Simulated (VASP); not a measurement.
# FeBrO (Pmmn) in VASP: single point with PBE

Aim: the single point of FeBrO with PBE.

Program: VASP 6.6.1. These are calculated values, not measurements. Logs are shortened: lines on timing, memory, paths and dates and some standing lists are left out, and cuts for length are marked.

**1. The cell of the first run**

Symmetry: Pmmn, No. 59, orthorhombic system. Conventional cell: a = 3.424 Å, b = 3.719 Å, c = 8.375 Å, α = 90.00°, β = 90.00°, γ = 90.00°. Fe (site symmetry mm2) has 4 O at 1.92 to 2.20 Å and 2 Br at 2.50 Å within 2.5 Å. O (site symmetry mm2) has 4 Fe at 1.92 to 2.20 Å within 2.5 Å. Within 3.5 Å of Br (site symmetry mm2) lie 2 Fe at 2.50 Å and 5 O at 3.21 to 3.41 Å and 2 Br at 3.42 Å.

**2. Single point, PBE, non-collinear spin, typed start, spin-orbit coupling**

The input, INCAR:

```
SYSTEM = FeBrO
PREC = Accurate
ENCUT = 520
EDIFF = 1E-6
ISMEAR = -1
SIGMA = 0.0217
LREAL = .FALSE.
LASPH = .TRUE.
NELM = 150
ALGO = Normal
ISIF = 2
LWAVE = .FALSE.
LCHARG = .FALSE.
MAGMOM = 4 0 0 4 0 0 0 0 0 0 0 0 0 0 0 0 0 0
LORBIT = 11
LSORBIT = .TRUE.
GGA_COMPAT = .FALSE.
LORBMOM = .TRUE.
LMAXMIX = 4
GGA = PE
NBANDS = 58
```

The input, KPOINTS:

```
Automatic mesh
0
Gamma
  5 5 2
  0 0.5 0.5
```

The input, POSCAR:

```
FeBrO
1.0
    3.7185610000      0.0000000000      0.0000000000
    0.0000000000      3.4239830000      0.0000000000
    0.0000000000      0.0000000000      8.3748630000
Fe O Br
2 2 2
Direct
    0.2500000000      0.7500000000      0.1108000000
    0.7500000000      0.2500000000      0.8892000000
    0.2500000000      0.2500000000      0.9450000000
    0.7500000000      0.7500000000      0.0550000000
    0.2500000000      0.2500000000      0.3280000000
    0.7500000000      0.7500000000      0.6720000000
```

Potentials or basis: VASP PAW PBE potentials, release 64 (Fe, O, Br).

Run with:

```
$ cat potpaw_PBE.64/Fe/POTCAR potpaw_PBE.64/O/POTCAR potpaw_PBE.64/Br/POTCAR > POTCAR
$ mpirun -np 1 vasp_ncl > vasp.out
```

OUTCAR:

```text
SYSTEM = FeBrO
   PREC = Accurate
   ENCUT = 520
   EDIFF = 1E-6
   ISMEAR = -1
   LREAL = .FALSE.
   LASPH = .TRUE.
   NELM = 150
   ISIF = 2
   LORBIT = 11
   LSORBIT = .TRUE.
   GGA = PE

 ion  position               nearest neighbor table
   1  0.250  0.750  0.111-   4 1.92   4 1.92   3 2.20   3 2.20   5 2.50   5 2.50
   2  0.750  0.250  0.889-   3 1.92   3 1.92   4 2.20   4 2.20   6 2.50   6 2.50
   3  0.250  0.250  0.945-   2 1.92   2 1.92   1 2.20   1 2.20
   4  0.750  0.750  0.055-   1 1.92   1 1.92   2 2.20   2 2.20
   5  0.250  0.250  0.328-   1 2.50   1 2.50
   6  0.750  0.750  0.672-   2 2.50   2 2.50

  LATTYP: Found a simple orthorhombic cell.
 ALAT       =     3.4239830000
 B/A-ratio  =     1.0860337215
 C/A-ratio  =     2.4459417585

  Lattice vectors:

 A1 = (   0.0000000000,  -3.4239830000,   0.0000000000)
 A2 = (   3.7185610000,   0.0000000000,   0.0000000000)
 A3 = (   0.0000000000,   0.0000000000,   8.3748630000)

Analysis of symmetry for initial positions (statically):
=====================================================================
 Subroutine PRICEL returns:
 Original cell was already a primitive cell.

 Routine SETGRP: Setting up the symmetry group for a
 simple orthorhombic supercell.

 Subroutine GETGRP returns: Found  8 space group operations
 (whereof  2 operations were pure point group operations)
 out of a pool of  8 trial point group operations.

The static configuration has the point symmetry S_2 .
 The point group associated with its full space group is D_2h.

Analysis of symmetry for dynamics (positions and initial velocities):
=====================================================================
 Subroutine PRICEL returns:
 Original cell was already a primitive cell.

 Routine SETGRP: Setting up the symmetry group for a
 simple orthorhombic supercell.

 Subroutine GETGRP returns: Found  8 space group operations
 (whereof  2 operations were pure point group operations)
 out of a pool of  8 trial point group operations.

The dynamic configuration has the point symmetry S_2 .
 The point group associated with its full space group is D_2h.

Analysis of structural, dynamic, and magnetic symmetry:
=====================================================================
 Subroutine PRICEL returns:
 Original cell was already a primitive cell.

 Routine SETGRP: Setting up the symmetry group for a
 simple orthorhombic supercell.

 Subroutine GETGRP returns: Found  4 space group operations
 (whereof  2 operations were pure point group operations)
 out of a pool of  8 trial point group operations.

[... 1049 lines left out ...]
 ----------------------------------------
  1        -0.000   0.066   0.065
  2        -0.000   0.066   0.065
  3        -0.003   0.000  -0.003
  4        -0.003   0.000  -0.003
  5         0.004  -0.000   0.004
  6         0.004  -0.000   0.004
 ----------------------------------------
            0.000   0.130   0.131

 orbital moment (y)

 # of ion     p       d       tot
 ----------------------------------------
  1         0.000   0.000   0.000
  2         0.000   0.000   0.000
  3        -0.000   0.000  -0.000
  4        -0.000   0.000  -0.000
  5         0.000   0.000   0.000
  6         0.000   0.000   0.000
 ----------------------------------------
           -0.000   0.000   0.000

 orbital moment (z)

 # of ion     p       d       tot
 ----------------------------------------
  1         0.000   0.000   0.000
  2         0.000   0.000   0.000
  3         0.000   0.000   0.000
  4         0.000   0.000   0.000
  5         0.000   0.000   0.000
  6         0.000   0.000   0.000
 ----------------------------------------
            0.000   0.000   0.000

 Spin-Orbit-Coupling matrix elements

 Ion:    1  E_soc:     -0.0132968
 l=   1
     0.0000000    -0.0002037    -0.0002528
    -0.0002037     0.0000000    -0.0002337
    -0.0002528    -0.0002337     0.0000000
 l=   2
     0.0000000    -0.0003364     0.0000000    -0.0001923    -0.0021684
    -0.0003364     0.0000000    -0.0008009    -0.0003483    -0.0001833
     0.0000000    -0.0008009     0.0000000    -0.0014632     0.0000000
    -0.0001923    -0.0003483    -0.0014632     0.0000000    -0.0004655
    -0.0021684    -0.0001833     0.0000000    -0.0004655     0.0000000
 l=   3
     0.0000000     0.0000000     0.0000000     0.0000000     0.0000000     0.0000000     0.0000000
     0.0000000     0.0000000     0.0000000     0.0000000     0.0000000     0.0000000     0.0000000
     0.0000000     0.0000000     0.0000000     0.0000000     0.0000000     0.0000000     0.0000000
     0.0000000     0.0000000     0.0000000     0.0000000     0.0000000     0.0000000     0.0000000
[... 89 lines left out ...]
 l=   2
     0.0000000     0.0000007     0.0000000    -0.0000001    -0.0000022
     0.0000007     0.0000000     0.0000015     0.0000011    -0.0000019
     0.0000000     0.0000015     0.0000000     0.0000002     0.0000000
    -0.0000001     0.0000011     0.0000002     0.0000000    -0.0000000
    -0.0000022    -0.0000019     0.0000000    -0.0000000     0.0000000
 l=   3
     0.0000000     0.0000000     0.0000000     0.0000000     0.0000000     0.0000000     0.0000000
     0.0000000     0.0000000     0.0000000     0.0000000     0.0000000     0.0000000     0.0000000
     0.0000000     0.0000000     0.0000000     0.0000000     0.0000000     0.0000000     0.0000000
     0.0000000     0.0000000     0.0000000     0.0000000     0.0000000     0.0000000     0.0000000
     0.0000000     0.0000000     0.0000000     0.0000000     0.0000000     0.0000000     0.0000000
     0.0000000     0.0000000     0.0000000     0.0000000     0.0000000     0.0000000     0.0000000
     0.0000000     0.0000000     0.0000000     0.0000000     0.0000000     0.0000000     0.0000000

 total charge

# of ion       s       p       d       tot
------------------------------------------
    1        0.356   0.473   5.947   6.776
    2        0.356   0.473   5.947   6.776
    3        1.571   3.411   0.000   4.983
    4        1.571   3.411   0.000   4.983
    5        1.621   3.218   0.023   4.862
    6        1.621   3.218   0.023   4.862
--------------------------------------------------
tot          7.097  14.204  11.940  33.241

 magnetization (x)

# of ion       s       p       d       tot
------------------------------------------
    1        0.027   0.036   3.469   3.533
    2        0.027   0.036   3.469   3.533
    3        0.021   0.223   0.000   0.244
    4        0.021   0.223   0.000   0.244
    5        0.015   0.232   0.002   0.249
    6        0.015   0.232   0.002   0.249
--------------------------------------------------
tot          0.125   0.983   6.943   8.052

 magnetization (y)

# of ion       s       p       d       tot
------------------------------------------
    1        0.000   0.000   0.000   0.000
    2        0.000   0.000   0.000   0.000
    3        0.000   0.000   0.000   0.000
    4        0.000   0.000   0.000   0.000
    5        0.000   0.000   0.000   0.000
    6        0.000   0.000   0.000   0.000
--------------------------------------------------
tot          0.000   0.000   0.000   0.000

 magnetization (z)

# of ion       s       p       d       tot
------------------------------------------
    1        0.000   0.000   0.000   0.000
    2       -0.000   0.000   0.000  -0.000
    3        0.000   0.000   0.000   0.000
    4        0.000   0.000   0.000   0.000
    5        0.000   0.000   0.000   0.000
    6        0.000   0.000   0.000   0.000
--------------------------------------------------
tot         -0.000   0.000   0.000   0.000
```

OSZICAR:

```text
N       E                     dE             d eps       ncg     rms          rms(c)
DAV:   1     0.463143901738E+03    0.46314E+03   -0.17671E+04  1740   0.144E+03
DAV:   2     0.460867894215E+02   -0.41706E+03   -0.39060E+03  1782   0.378E+02
[... 37 lines left out ...]
DAV:  40    -0.344263493193E+02    0.22740E-05   -0.67017E-05  1768   0.671E-02    0.588E-03
DAV:  41    -0.344263485817E+02    0.73761E-06   -0.30109E-05  1776   0.453E-02    0.562E-03
DAV:  42    -0.344263476260E+02    0.95572E-06   -0.14552E-05  1790   0.311E-02    0.328E-03
DAV:  43    -0.344263479241E+02   -0.29813E-06   -0.14086E-05  1764   0.308E-02    0.397E-03
DAV:  44    -0.344263478691E+02    0.54978E-07   -0.15407E-05  1770   0.309E-02    0.472E-03
DAV:  45    -0.344263475596E+02    0.30955E-06   -0.57827E-06  1720   0.204E-02
   1 F= -.34426348E+02 E0= -.34423032E+02  d E =-.663208E-02  mag=     8.4578     0.0000     0.0000
```

Run time: 16 min. Hardware: 1 thread of Oxide Virtual Turin-like, shared host; peak memory 0.47 GiB.

What came out:

- Free energy: -34.4263 eV
- Pressure: 1.3 GPa
- Largest force: 0.372 eV/Å
- Net moment: 8.46 μB per cell
- Valence electrons inside the program's atomic spheres: Fe 6.78; O 4.98; Br 4.86

Forces on the atoms (eV/Å):
```
Fe   0.000  0.000 -0.372
Fe   0.000  0.000  0.372
O    0.000  0.000 -0.065
O    0.000  0.000  0.065
Br   0.000  0.000  0.057
Br   0.000  0.000 -0.057
```

Stress tensor (GPa, compression positive):
```
1.73 0.00 0.00
0.00 0.86 0.00
0.00 0.00 1.41
```

Moments on the atoms (μB; x, y, z):
```
Fe  3.53 0.00 0.00
Fe  3.53 0.00 0.00
O   0.24 0.00 0.00
O   0.24 0.00 0.00
Br  0.25 0.00 0.00
Br  0.25 0.00 0.00
```

Caveat: the k points lie up to 0.38 Å⁻¹ apart; this functional lacks dispersion, which binds layers or chains, so the pressure and a relaxed spacing across them are unreliable.
